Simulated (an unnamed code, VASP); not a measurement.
## Hf3F in VASP and in the unnamed code

File INCAR:

```
SYSTEM = Hf3F
PREC = Accurate
ENCUT = 520
EDIFF = 1E-7
ISMEAR = 0
SIGMA = 0.1
LREAL = .FALSE.
LASPH = .TRUE.
NELM = 100
ALGO = Normal
ISIF = 2
LWAVE = .FALSE.
LCHARG = .FALSE.
LDIPOL = .TRUE.
IDIPOL = 3
DIPOL = 0.5 0.5 0.334
GGA = CA
NBANDS = 26
```

Contents of KPOINTS:

```
regular mesh
0
G
  9 9 1
  0 0 0
```

Contents of POSCAR:

```
Hf3F
1.0
    3.0829071749      0.0000000000      0.0000000000
    0.0000000000      3.0829071749      0.0000000000
    0.0000000000      0.0000000000     21.0927836031
Hf F
3 1
Direct
    0.5000000000      0.5000000000      0.1896383178
    0.0000000000      0.0000000000      0.2867330108
    0.5000000000      0.5000000000      0.3836754672
    0.5000000000      0.5000000000      0.4756500513
```

Input for the unnamed code:

```yaml
crystal:
  lattice:
    - [3.0829071749, 0.0, 0.0]
    - [0.0, 3.0829071749, 0.0]
    - [0.0, 0.0, 21.0927836031]
  atoms:
    - { symbol: Hf, position: [0.5, 0.5, 0.1896383178] }
    - { symbol: Hf, position: [0.0, 0.0, 0.2867330108] }
    - { symbol: Hf, position: [0.5, 0.5, 0.3836754672] }
    - { symbol: F, position: [0.5, 0.5, 0.4756500513] }
basis:
  ecutwfc: 420
kpoints:
  mp_grid: { grid: [9, 9, 1] }
hamiltonian:
  xc: lda
scf:
  occupations: { method: gaussian, width: 0.1 }
output:
  forces: true
  eigenvalues: true
efield:
  axis: 3
  dipole_correction: true
  ramp_width: 0.04
```

Alike in both runs: task single point; functional LDA; k mesh 9 × 9 × 1; occupations gaussian, width 0.1 eV; no spin polarisation.

```csv
,VASP,unnamed code
version,VASP 6.6.1,unnamed code
potentials or method,"VASP PAW LDA potentials, release 64 (Hf_pv, F)","scalar-relativistic, plane waves, PAW"
plane-wave cutoff (eV),520,420
valence electrons in the cell,37,85
```

```csv
,VASP,unnamed code,unnamed code less VASP
gap on the k mesh at the Fermi level (eV),none,none,-
rms of the force components (eV/Å),1.083,1.048,-0.0348
```

LDA's correlation is that of Perdew and Zunger in VASP and of Perdew and Wang (1992) in the unnamed code. Atom by atom the forces differ by 0.035 eV/Å (rms over components). A gap of «none» marks a metal or a gap that the smearing closes. VASP's potentials hold 37 valence electrons a cell and the unnamed code's 85, so a difference there can come from the potentials and not from the codes.

Neither program's run includes spin-orbit coupling.

How long it took:

- unnamed code: 18 s of wall time on 1 thread of an AMD EPYC 7R43 (Zen 3), started by `dft run input.yaml --threads 1 --pin off --max-ram 3072MiB --backend cpu --events-out ev --progress --plain --runs-dir out`.

Each time is that of a single run on a host shared with other jobs, which can slow it. A run may also have computed things that aren't shown. The unnamed code was a development build. These times show the scale of the cost.
